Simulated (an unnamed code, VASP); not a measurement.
# HfS2 in VASP and in the unnamed code

Contents of INCAR:

```
SYSTEM = HfS2
  PREC = Accurate
  ENCUT = 500
  EDIFF = 1E-6
  ISMEAR = 0
  SIGMA = 0.05
  LREAL = .False.
  LASPH = .True.
  NELM = 120
  ALGO = Normal
  ISIF = 2
  LWAVE = .False.
  LCHARG = .False.
  GGA = PE
  NBANDS = 18
  GGA_COMPAT = .False.
```

File KPOINTS:

```
Automatic mesh
0
Gamma
  9 9 4
  0 0 0
```

File POSCAR:

```
HfS2
1.0
    3.5546576019      0.0000000000      0.0000000000
   -1.7773288010      3.0784237850      0.0000000000
    0.0000000000      0.0000000000      6.8420286659
Hf S
1 2
Direct
    0.0000000000      0.0000000000      0.0000000000
    0.6666666667      0.3333333333      0.7886160202
    0.3333333333      0.6666666667      0.2113839798
```

Input for the unnamed code:

```yaml
crystal:
  lattice:
    - [3.5546576019, 0.0, 0.0]
    - [-1.777328801, 3.078423785, 0.0]
    - [0.0, 0.0, 6.8420286659]
  atoms:
    - { symbol: Hf, position: [0.0, 0.0, 0.0] }
    - { symbol: S, position: [0.6666666667, 0.3333333333, 0.7886160202] }
    - { symbol: S, position: [0.3333333333, 0.6666666667, 0.2113839798] }
basis:
  ecutwfc: 420
kpoints:
  mp_grid: { grid: [9, 9, 4] }
hamiltonian:
  xc: pbe
  pseudopotentials: { kind: paw, paw: { folder: soft_1 } }
scf:
  occupations: { method: gaussian, width: 0.05 }
output:
  forces: true
  stress: true
  eigenvalues: true
```

Change from the starting cell: mode 6 frozen in at +0.000 Å, equal normal strain along x and y -0.0267.

Alike in both runs: task single point; functional PBE; k mesh 9 × 9 × 4; occupations gaussian, width 0.05 eV; no spin polarisation.

```csv
,VASP,unnamed code
version,VASP 6.6.1,unnamed code
potentials or method,"VASP PAW PBE potentials, release 64 (Hf_pv, S), cutoff 500 eV","scalar-relativistic, plane waves, PAW"
valence electrons in the cell,22,38
```

|  | VASP | unnamed code | unnamed code less VASP |
| --- | --- | --- | --- |
| gap on the k mesh at the Fermi level (eV) | 1.07 | 1.04 | -0.023 |
| least direct gap on the mesh (eV) | 2.05 | 2.02 | -0.030 |
| pressure (GPa) | 4.7 | 5.2 | +0.51 |
| traceless stress, the component that is largest in VASP (GPa) | -1.66 | -1.71 | -0.049 |
| rms of the force components (eV/Å) | 0.235 | 0.266 | +0.0316 |

Atom by atom the forces differ by 0.032 eV/Å (rms over components). With one functional, cell and mesh, what is left measures potentials, basis and numerics. VASP's potentials hold 22 valence electrons a cell and the unnamed code's 38, so a difference there can come from the potentials and not from the codes.

Spin-orbit coupling is off throughout.

Run times:

- unnamed code: 11 s of wall time on 1 thread of an Arm Neoverse N1, started by `dft run input.yaml --threads 1 --pin off --max-ram 2048MiB --backend cpu --events-out ev --progress --plain --runs-dir out`.

Each time is that of a single run on a shared host, so it is rough. A time includes anything else that the run computed. The unnamed code was a development build.
